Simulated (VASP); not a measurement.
# V2O5 (C2/m) in VASP: notebook

V2O5 is run at these levels: r2SCAN; tasks: single point.

Everything below comes from runs of VASP 6.6.1. Logs are shortened: lines on timing, memory, paths and dates and some standing lists are left out, and cuts for length are marked.

## 1. The cell of the first run

The structure is monoclinic, space group C2/m (No. 12). The conventional cell has a = 11.042 Å, b = 2.870 Å, c = 5.355 Å, α = 90.00°, β = 94.24°, γ = 90.00°. Within 2.4 Å of V (site symmetry m) lie 6 O at 1.78 to 2.05 Å. Within 2.4 Å of O (site symmetry 2/m) lie 2 V at 1.78 Å. Within 2.4 Å of O (site symmetry m) lie 2 V at 1.78 Å. O (site symmetry m) has 3 V at 1.83 to 2.05 Å and 9 O at 2.43 to 2.87 Å within 2.9 Å.

## 2. Single point, r2SCAN

POSCAR

```
V2O5
1.0
    5.5193290634     -1.4351638758      0.1328877584
    5.5193290634      1.4351638758      0.1328877584
   -0.5242518073      0.0000000000      5.3291938907
V O
2 5
Direct
    0.1431537185      0.1431537185      0.3662573279
    0.8568462815      0.8568462815      0.6337426721
    0.0000000000      0.0000000000      0.5000000000
    0.6180044504      0.6180044504      0.1724453384
    0.3819955496      0.3819955496      0.8275546616
    0.3089652382      0.3089652382      0.3716786190
    0.6910347618      0.6910347618      0.6283213810
```

INCAR.step1

```
SYSTEM = V2O5
PREC = Accurate ; ENCUT = 520
ISMEAR = 0 ; SIGMA = 0.1
LREAL = .FALSE. ; LASPH = .TRUE.
NELM = 80 ; NBANDS = 37
GGA = PE ; ALGO = Normal
EDIFF = 1E-4 ; LWAVE = .TRUE.
LCHARG = .FALSE.
```

INCAR.step2

```
SYSTEM = V2O5
PREC = Accurate ; ENCUT = 520
EDIFF = 1E-6 ; ISMEAR = 0
SIGMA = 0.1 ; LREAL = .FALSE.
LASPH = .TRUE. ; NELM = 80
ALGO = Normal ; ISIF = 2
LWAVE = .FALSE. ; LCHARG = .FALSE.
METAGGA = R2SCAN ; LMIXTAU = .TRUE.
NBANDS = 37 ; ISTART = 1
```

KPOINTS

```
regular mesh
0
G
  8 8 4
  0 0 0
```

Potentials or basis: VASP PAW PBE potentials, release 64 (V_sv, O).

Run with:

```bash
$ cat potpaw_PBE.64/V_sv/POTCAR potpaw_PBE.64/O/POTCAR > POTCAR
$ cp INCAR.step1 INCAR
$ mpirun -np 1 vasp_std > vasp.out
$ cp INCAR.step2 INCAR
$ mpirun -np 1 vasp_std > vasp.out
```

OUTCAR:

```text
SYSTEM = V2O5
   PREC = Accurate
   ENCUT = 520
   EDIFF = 1E-6
   ISMEAR = 0
   LREAL = .FALSE.
   LASPH = .TRUE.
   NELM = 80
   ISIF = 2
   METAGGA = R2SCAN
   ISTART = 1

 ion  position               nearest neighbor table
   1  0.143  0.143  0.366-   4 1.78   4 1.78   3 1.78   6 1.83   7 2.05   7 2.05
   2  0.857  0.857  0.634-   5 1.78   5 1.78   3 1.78   7 1.83   6 2.05   6 2.05
   3  0.000  0.000  0.500-   1 1.78   2 1.78
   4  0.618  0.618  0.172-   1 1.78   1 1.78
   5  0.382  0.382  0.828-   2 1.78   2 1.78
   6  0.309  0.309  0.372-   1 1.83   2 2.05   2 2.05
   7  0.691  0.691  0.628-   2 1.83   1 2.05   1 2.05

  LATTYP: Found a base centered monoclinic cell.
 ALAT       =    11.0418571747
 B/A-ratio  =     0.2599497264
 C/A-ratio  =     0.4849653442
 COS(beta)  =    -0.0739184386

  Lattice vectors:

 A1 = (   5.5193290634,  -1.4351638758,   0.1328877584)
 A2 = (   5.5193290634,   1.4351638758,   0.1328877584)
 A3 = (  -0.5242518073,   0.0000000000,   5.3291938907)

Analysis of symmetry for initial positions (statically):
=====================================================================
 Subroutine PRICEL returns:
 Original cell was already a primitive cell.

 Routine SETGRP: Setting up the symmetry group for a
 base centered monoclinic supercell.

 Subroutine GETGRP returns: Found  4 space group operations
 (whereof  4 operations were pure point group operations)
 out of a pool of  4 trial point group operations.

The static configuration has the point symmetry C_2h.

Analysis of symmetry for dynamics (positions and initial velocities):
=====================================================================
 Subroutine PRICEL returns:
 Original cell was already a primitive cell.

 Routine SETGRP: Setting up the symmetry group for a
 base centered monoclinic supercell.

 Subroutine GETGRP returns: Found  4 space group operations
 (whereof  4 operations were pure point group operations)
 out of a pool of  4 trial point group operations.

The dynamic configuration has the point symmetry C_2h.

 Subroutine INISYM returns: Found  4 space group operations
 (whereof  4 operations are pure point group operations),
 and found     1 'primitive' translations

----------------------------------------------------------------------------------------

[... 98 lines left out ...]
   LSORBIT =      F    spin-orbit coupling
   LASPH  =      T    aspherical Exc in radial PAW
   ENCUT  =  520.0 eV  38.22 Ry    6.18 a.u.  10.61 10.61  9.96*2*pi/ulx,y,z
   NELM   =     80;   NELMIN=  2; NELMDL=  0     # of ELM steps
   EDIFF  = 0.1E-05   stopping-criterion for ELM
   LREAL  =      F    real-space projection
   EDIFFG = 0.1E-04   stopping-criterion for IOM
   NSW    =      0    number of steps for IOM
   IBRION =     -1    ionic relax: 0-MD 1-quasi-New 2-CG
   NFREE  =      0    steps in history (QN), initial steepest desc. (CG)
   ISIF   =      2    stress and relaxation
   ISYM   =      2    0-nonsym 1-usesym 2-fastsym
   POTIM  = 0.5000    time-step for ionic-motion
   TEBEG  =    0.0;   TEEND  =   0.0 temperature during run
   PSTRESS=    0.0 pullay stress
   NELECT =      56.0000    total number of electrons
   NUPDOWN=      -1.0000    fix difference up-down
   EMIN   =  10.00;   EMAX   =-10.00  energy-range for DOS
   EFERMI =   0.00;   METHOD = LEGACY
   ISMEAR =     0;   SIGMA  =   0.10  broadening in eV -4-tet -1-fermi 0-gaus
   EFERMI_NEDOS =   21; number of points for ismear=-14 and -15
   IALGO  =     38    algorithm
   IMIX   =      4    mixing-type and parameters
     AMIX     =   0.40;   BMIX     =  1.00
     AMIX_MAG =   1.60;   BMIX_MAG =  1.00
  volume/ion in A,a.u.               =      12.09        81.58
  Fermi-wavevector in a.u.,A,eV,Ry     =   1.426599  2.695881 27.690371  2.035185
  Thomas-Fermi vector in A             =   2.546859
   LORBIT       =      0    0 simple, 1 ext, 2 COOP (PROOUT), +10 PAW based schemes
   METAGGA = R2SCAN    functional components
   LHFCALC =     F    Hartree Fock is set to
   AEXX    =    0.0000 exact exchange contribution
   IVDW    =     0    specifies the selected vdW correction
   LEPSILON=     F    determine dielectric tensor
   LRPA    =     F    only Hartree local field effects (RPA)
 non-spin polarized calculation
 Gauss-broadening in eV      SIGMA  =   0.10
  energy-cutoff  :      520.00
  volume of cell :       84.63
 maximum number of plane-waves:      2300
   NGX = 21   NGY = 21   NGZ = 19

 number of electron      56.0000005 magnetization

 Free energy of the ion-electron system (eV)
  ---------------------------------------------------
  ext. energy  EPLUGINS =         0.00000000
  ---------------------------------------------------
  free energy    TOTEN  =       -74.29192420 eV

  energy without entropy =      -74.29192420  energy(sigma->0) =      -74.29192420

 E-fermi :   1.9169     XC(G=0): -10.6861

 val. band max:        1.2780512638   @ k =   0.0000   0.0000   0.5000
 cond. band min:       3.0014697692   @ k =  -0.3750   0.2500   0.5000
 fundamental gap:      1.7234185055
 Fermi energy:         1.9168565175

 k-point     1 :       0.0000    0.0000    0.0000
  band No.  band energies     occupation
      1     -66.1380      2.00000
      2     -66.1208      2.00000
      3     -38.8985      2.00000
      4     -38.8179      2.00000
      5     -38.8122      2.00000
      6     -38.7648      2.00000
[... 949 lines left out ...]
     36       6.4194      0.00000
     37       6.8521      0.00000

 [... further k-points ...]
[... 5 lines left out ...]
  --------------------------------------------------------------------------------------
  -------------------------------------------------------------------------------------
  Total        0.7573615      0.8229431      0.5420581      0.0000000      0.0000000      0.0357916
  in kB       14.3386114     15.5802234     10.2624190      0.0000000      0.0000000      0.6776172
  external PRESSURE =      13.3937513 kB  Pullay stress =       0.0000000 kB

 VOLUME and BASIS-vectors are now :
 -----------------------------------------------------------------------------
  energy-cutoff  :      520.00
  volume of cell :       84.63
      direct lattice vectors                 reciprocal lattice vectors
     5.519329063 -1.435163876  0.132887758     0.090376662 -0.348392270  0.008890675
     5.519329063  1.435163876  0.132887758     0.090376662  0.348392270  0.008890675
    -0.524251807  0.000000000  5.329193891    -0.004507230  0.000000000  0.187202248

 POSITION                                       TOTAL-FORCE (eV/Angst)
 -----------------------------------------------------------------------------------
      1.38821      0.00000      1.98990        -0.077996      0.000000      0.131285
      9.12619      0.00000      3.60507         0.077996      0.000000     -0.131285
     -0.26213      0.00000      2.66460        -0.000000      0.000000      0.000000
      6.73154      0.00000      1.08325        -0.006605      0.000000     -0.174879
      3.78287      0.00000      4.51172         0.006605      0.000000      0.174879
      3.21571      0.00000      2.06286         0.098044      0.000000     -0.000972
      7.29870      0.00000      3.53211        -0.098044      0.000000      0.000972
 -----------------------------------------------------------------------------------
    total drift:                               -0.000000      0.000000      0.000000

  FREE ENERGIE OF THE ION-ELECTRON SYSTEM (eV)
  ---------------------------------------------------
  free  energy   TOTEN  =       -74.2919242028 eV

  energy  without entropy=      -74.2919242028  energy(sigma->0) =      -74.29192420
```

OUTCAR.step1:

```text
SYSTEM = V2O5
   PREC = Accurate
   ENCUT = 520
   ISMEAR = 0
   LREAL = .FALSE.
   LASPH = .TRUE.
[... 1203 lines left out ...]
      3.78287      0.00000      4.51172         0.088633      0.000000      0.520985
      3.21571      0.00000      2.06286         0.282860      0.000000     -0.271943
      7.29870      0.00000      3.53211        -0.282860      0.000000      0.271943
 -----------------------------------------------------------------------------------
    total drift:                               -0.000000      0.000000      0.000000

  FREE ENERGIE OF THE ION-ELECTRON SYSTEM (eV)
  ---------------------------------------------------
  free  energy   TOTEN  =       -57.6233860653 eV

  energy  without entropy=      -57.6233860653  energy(sigma->0) =      -57.62338607
```

OSZICAR.step1:

```text
N       E                     dE             d eps       ncg     rms          rms(c)
DAV:   1     0.727811517040E+03    0.72781E+03   -0.33113E+04  5932   0.159E+03
DAV:   2    -0.798136756961E+01   -0.73579E+03   -0.69970E+03  6441   0.483E+02
DAV:   3    -0.794893623860E+02   -0.71508E+02   -0.70751E+02  6421   0.157E+02
DAV:   4    -0.807606309161E+02   -0.12713E+01   -0.12695E+01  6649   0.225E+01
DAV:   5    -0.807760176976E+02   -0.15387E-01   -0.15385E-01  6613   0.257E+00    0.611E+01
DAV:   6    -0.745592412643E+02    0.62168E+01   -0.25960E+02  6605   0.104E+02    0.517E+01
DAV:   7    -0.654012681915E+02    0.91580E+01   -0.20376E+02  6561   0.122E+02    0.325E+01
DAV:   8    -0.592376069875E+02    0.61637E+01   -0.11551E+01  5975   0.285E+01    0.110E+01
DAV:   9    -0.577786701397E+02    0.14589E+01   -0.24935E+00  6728   0.120E+01    0.367E+00
DAV:  10    -0.576774838283E+02    0.10119E+00   -0.25482E-01  6473   0.339E+00    0.239E+00
DAV:  11    -0.577148389046E+02   -0.37355E-01   -0.72899E-01  6030   0.799E+00    0.384E+00
DAV:  12    -0.576237863286E+02    0.91053E-01   -0.31387E-01  6100   0.491E+00    0.459E-01
DAV:  13    -0.576251105466E+02   -0.13242E-02   -0.11766E-02  6223   0.844E-01    0.434E-01
DAV:  14    -0.576235753444E+02    0.15352E-02   -0.43254E-03  5992   0.598E-01    0.135E-01
DAV:  15    -0.576233680700E+02    0.20727E-03   -0.66351E-04  5817   0.207E-01    0.683E-02
DAV:  16    -0.576233860653E+02   -0.17995E-04   -0.85472E-05  3046   0.699E-02
   1 F= -.57623386E+02 E0= -.57623386E+02  d E =-.980903E-20
```

It took 10 min on 1 thread of Intel Xeon 6975P-C (Granite Rapids), shared host; peak memory 0.4 GiB.

What came out:

| Item | Value |
| --- | --- |
| Free energy | -74.2919 eV |
| Pressure | 1.3 GPa |
| Largest force | 0.175 eV/Å |
| Band gap on the k mesh | 1.72 eV (least direct gap 1.80 eV) |

Forces in eV/Å, atoms in the order of the input:
```
V   -0.078  0.000  0.131
V    0.078  0.000 -0.131
O    0.000  0.000  0.000
O   -0.007  0.000 -0.175
O    0.007  0.000  0.175
O    0.098  0.000 -0.001
O   -0.098  0.000  0.001
```

Stress tensor (GPa, compression positive):
```
1.43 0.00 0.07
0.00 1.56 0.00
0.07 0.00 1.03
```

Caveat: the PAW data sets were made with another functional, which shifts forces and pressure a little. r2SCAN opens gaps a little over a GGA but as a rule still falls short of measured ones.

## 3. Single point, r2SCAN

This run uses another cell than the first one, of 12.42 Å³/atom.

POSCAR

```
V2O5
1.0
    5.5024955779     -1.4365831629      0.2174338024
    5.5024955779      1.4365831629      0.2174338024
   -0.4446446008      0.0000000000      5.4797636531
V O
2 5
Direct
    0.1452038352      0.1452038352      0.3687114997
    0.8547961648      0.8547961648      0.6312885003
    0.0000000000      0.0000000000      0.5000000000
    0.6232734212      0.6232734212      0.1803086735
    0.3767265788      0.3767265788      0.8196913265
    0.3110800452      0.3110800452      0.3759655922
    0.6889199548      0.6889199548      0.6240344078
```

INCAR.step1

```
ALGO     = Normal         # electronic algorithm
EDIFF    = 1E-4           # SCF threshold, eV
ENCUT    = 520            # plane-wave cutoff, eV
GGA      = PE             # functional
ISMEAR   = 0              # smearing method
LASPH    = T              # aspherical terms in the spheres
LCHARG   = F              # write CHGCAR
LREAL    = F              # projectors in reciprocal space
LWAVE    = T              # write WAVECAR
NBANDS   = 37             # bands
NELM     = 100            # most SCF steps
PREC     = Accurate       # precision mode
SIGMA    = 0.02           # smearing width, eV
```

INCAR.step2

```
ALGO     = Normal         # electronic algorithm
EDIFF    = 1E-6           # SCF threshold, eV
ENCUT    = 520            # plane-wave cutoff, eV
ISIF     = 2              # what is computed and relaxed
ISMEAR   = 0              # smearing method
ISTART   = 1            
LASPH    = T              # aspherical terms in the spheres
LCHARG   = F              # write CHGCAR
LMIXTAU  = T            
LREAL    = F              # projectors in reciprocal space
LWAVE    = F              # write WAVECAR
METAGGA  = R2SCAN         # meta-GGA
NBANDS   = 37             # bands
NELM     = 100            # most SCF steps
PREC     = Accurate       # precision mode
SIGMA    = 0.02           # smearing width, eV
```

KPOINTS

```
k-points
0
Gamma
  8 8 4
```

Potentials or basis: VASP PAW PBE potentials, release 64 (V_sv, O).

Run with:

```bash
$ cat potpaw_PBE.64/V_sv/POTCAR potpaw_PBE.64/O/POTCAR > POTCAR
$ cp INCAR.step1 INCAR
$ mpirun -np 1 vasp_std > vasp.out
$ cp INCAR.step2 INCAR
$ mpirun -np 1 vasp_std > vasp.out
```

OUTCAR:

```text
EDIFF = 1E-6
   ENCUT = 520
   ISIF = 2
   ISMEAR = 0
   ISTART = 1
   LASPH = T
   LREAL = F
   METAGGA = R2SCAN
   NELM = 100
   PREC = Accurate

 ion  position               nearest neighbor table
   1  0.145  0.145  0.369-   3 1.78   4 1.78   4 1.78   6 1.83   7 2.05   7 2.05
   2  0.855  0.855  0.631-   3 1.78   5 1.78   5 1.78   7 1.83   6 2.05   6 2.05
   3  0.000  0.000  0.500-   1 1.78   2 1.78
   4  0.623  0.623  0.180-   1 1.78   1 1.78
   5  0.377  0.377  0.820-   2 1.78   2 1.78
   6  0.311  0.311  0.376-   1 1.83   2 2.05   2 2.05
   7  0.689  0.689  0.624-   2 1.83   1 2.05   1 2.05
[... 1172 lines left out ...]
  Total        0.8227847      0.7568601      0.3470349      0.0000000      0.0000000      0.0126588
  in kB       15.1678568     13.9525501      6.3975117      0.0000000      0.0000000      0.2333616
  external PRESSURE =      11.8393062 kB  Pullay stress =       0.0000000 kB

 VOLUME and BASIS-vectors are now :
 -----------------------------------------------------------------------------
  energy-cutoff  :      520.00
  volume of cell :       86.91
      direct lattice vectors                 reciprocal lattice vectors
     5.502495578 -1.436583163  0.217433802     0.090577432 -0.348048072  0.007349727
     5.502495578  1.436583163  0.217433802     0.090577432  0.348048072  0.007349727
    -0.444644601  0.000000000  5.479763653    -0.007188119  0.000000000  0.181906357

 POSITION                                       TOTAL-FORCE (eV/Angst)
 -----------------------------------------------------------------------------------
      1.43402      0.00000      2.08360        -0.046612      0.000000      0.121539
      9.12633      0.00000      3.83103         0.046612      0.000000     -0.121539
     -0.22232      0.00000      2.73988         0.000000      0.000000      0.000000
      6.77895      0.00000      1.25909        -0.024650      0.000000     -0.170835
      3.78140      0.00000      4.65554         0.024650      0.000000      0.170835
      3.25626      0.00000      2.19548         0.121298      0.000000     -0.017004
      7.30408      0.00000      3.71915        -0.121298      0.000000      0.017004
 -----------------------------------------------------------------------------------
    total drift:                               -0.000000     -0.000000      0.000000

  FREE ENERGIE OF THE ION-ELECTRON SYSTEM (eV)
  ---------------------------------------------------
  free  energy   TOTEN  =       -74.2944980187 eV

  energy  without entropy=      -74.2944980187  energy(sigma->0) =      -74.29449802
```

OUTCAR.step1:

```text
EDIFF = 1E-4
   ENCUT = 520
   GGA = PE
   ISMEAR = 0
[... 1203 lines left out ...]
      6.77895      0.00000      1.25909        -0.102783      0.000000     -0.523840
      3.78140      0.00000      4.65554         0.102783      0.000000      0.523840
      3.25626      0.00000      2.19548         0.316344      0.000000     -0.281721
      7.30408      0.00000      3.71915        -0.316344      0.000000      0.281721
 -----------------------------------------------------------------------------------
    total drift:                               -0.000000     -0.000000      0.000000

  FREE ENERGIE OF THE ION-ELECTRON SYSTEM (eV)
  ---------------------------------------------------
  free  energy   TOTEN  =       -57.6411302378 eV

  energy  without entropy=      -57.6411302378  energy(sigma->0) =      -57.64113024
```

Run time: 11 min. Hardware: 1 thread of Intel Xeon 6975P-C (Granite Rapids), shared host; peak memory 0.4 GiB.

Results:

```
Free energy            : -74.2945 eV
Pressure               : 1.2 GPa
Largest force          : 0.173 eV/Å
Band gap on the k mesh : 1.72 eV (least direct gap 1.80 eV)
```

Forces in eV/Å, atoms in the order of the input:
```
V   -0.047  0.000  0.122
V    0.047  0.000 -0.122
O    0.000  0.000  0.000
O   -0.025  0.000 -0.171
O    0.025  0.000  0.171
O    0.121  0.000 -0.017
O   -0.121  0.000  0.017
```

Levels at points of the mesh, in eV from the valence-band top:
| k point | band 25 | band 26 | band 27 | band 28 | band 29 | band 30 | band 31 | band 32 |
| --- | --- | --- | --- | --- | --- | --- | --- | --- |
| (0.00, 0.00, 0.00) | -1.25 | -0.95 | -0.17 | -0.02 | 1.80 | 2.43 | 2.51 | 2.90 |
| (0.50, 0.00, 0.00) | -1.87 | -1.31 | -1.05 | -0.24 | 1.74 | 1.97 | 2.01 | 2.90 |
| (0.50, 0.50, 0.00) | -1.45 | -0.77 | -0.29 | -0.25 | 1.94 | 2.16 | 2.64 | 2.66 |
| (0.00, 0.00, 0.50) | -1.62 | -1.08 | -0.31 | 0.00 | 1.80 | 2.38 | 2.55 | 2.90 |
| (0.50, 0.00, 0.50) | -1.80 | -1.33 | -0.89 | -0.27 | 1.73 | 1.99 | 1.99 | 2.85 |
| (0.50, 0.50, 0.50) | -1.44 | -0.76 | -0.41 | -0.24 | 1.94 | 2.19 | 2.56 | 2.65 |

Caveat: the PAW data sets were made with another functional, which shifts forces and pressure a little. A k mesh can miss the band edges.
